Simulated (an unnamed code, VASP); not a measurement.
## Two plane-wave programs on LuAlN2

Contents of INCAR:

```
SYSTEM = LuAlN2
PREC = Accurate
ENCUT = 1330
EDIFF = 1E-6
ISMEAR = 0
SIGMA = 0.01
LREAL = .FALSE.
LASPH = .TRUE.
NELM = 120
ALGO = Normal
ISIF = 2
LWAVE = .FALSE.
LCHARG = .TRUE.
GGA = PE
LELF = .TRUE.
LVHAR = .TRUE.
NBANDS = 27
GGA_COMPAT = .FALSE.
```

KPOINTS

```
Automatic mesh
0
G
  6 6 6
  0 0 0
```

Contents of POSCAR:

```
LuAlN2
1.0
    3.1273734899      0.0000000000      0.0000000000
    0.0000000000      3.1273734899      0.0000000000
    0.0000000000      0.0000000000      4.4201951963
Al N Lu
1 2 1
Direct
    0.0000000000      0.0000000000      0.0000000000
    0.0000000000      0.0000000000      0.5000000000
    0.5000000000      0.5000000000      0.0000000000
    0.5000000000      0.5000000000      0.5000000000
```

Input for the unnamed code:

```yaml
crystal:
  lattice:
    - [3.1273734899, 0.0, 0.0]
    - [0.0, 3.1273734899, 0.0]
    - [0.0, 0.0, 4.4201951963]
  atoms:
    - { symbol: Al, position: [0.0, 0.0, 0.0] }
    - { symbol: "N", position: [0.0, 0.0, 0.5] }
    - { symbol: Lu, position: [0.5, 0.5, 0.5] }
    - { symbol: "N", position: [0.5, 0.5, 0.0] }
kpoints:
  mp_grid: { grid: [6, 6, 6] }
hamiltonian:
  xc: pbe
scf:
  occupations: { method: fixed }
  n_extra_bands: 5
output:
  forces: true
  stress: true
  eigenvalues: true
```

Alike in both runs: task single point; functional PBE; k mesh 6 × 6 × 6; no spin polarisation.

|  | VASP | unnamed code |
| --- | --- | --- |
| version | VASP 6.6.1 | unnamed code |
| potentials or method | VASP PAW PBE potentials, release 64 (Al, N_h, Lu) | plane waves, PAW |
| plane-wave cutoff (eV) | 1330 | 420 |
| occupations | gaussian, width 0.01 eV | fixed |
| valence electrons in the cell | 38 | 38 |

The unnamed code gave:

| Item | Value |
| --- | --- |
| gap on the k mesh at the Fermi level (eV) | 0.33 |
| pressure (GPa) | 13.2 |

Problem. What did VASP give for the same quantities?

Solution. gap on the k mesh at the Fermi level (eV): 0.34; pressure (GPa): 14.2.

Spin-orbit coupling is off throughout.

Time and hardware:

|  | unnamed code | VASP |
| --- | --- | --- |
| wall time | 2 s | not given |
| run on | 2 threads | 1 core |
| processor | Arm Neoverse V1 | Intel Xeon 6975P-C (Granite Rapids) |
| launch command | `dft run input.yaml --threads 2 --pin off --max-ram 2764MiB --backend cpu --events-out ev --progress --plain --runs-dir out` | `mpirun -np 1 vasp_std > vasp.out` |

Each time is that of a single run on a shared host, so it is rough. A run may also have computed things that aren't shown. The unnamed code was a development build. These times show the scale of the cost.
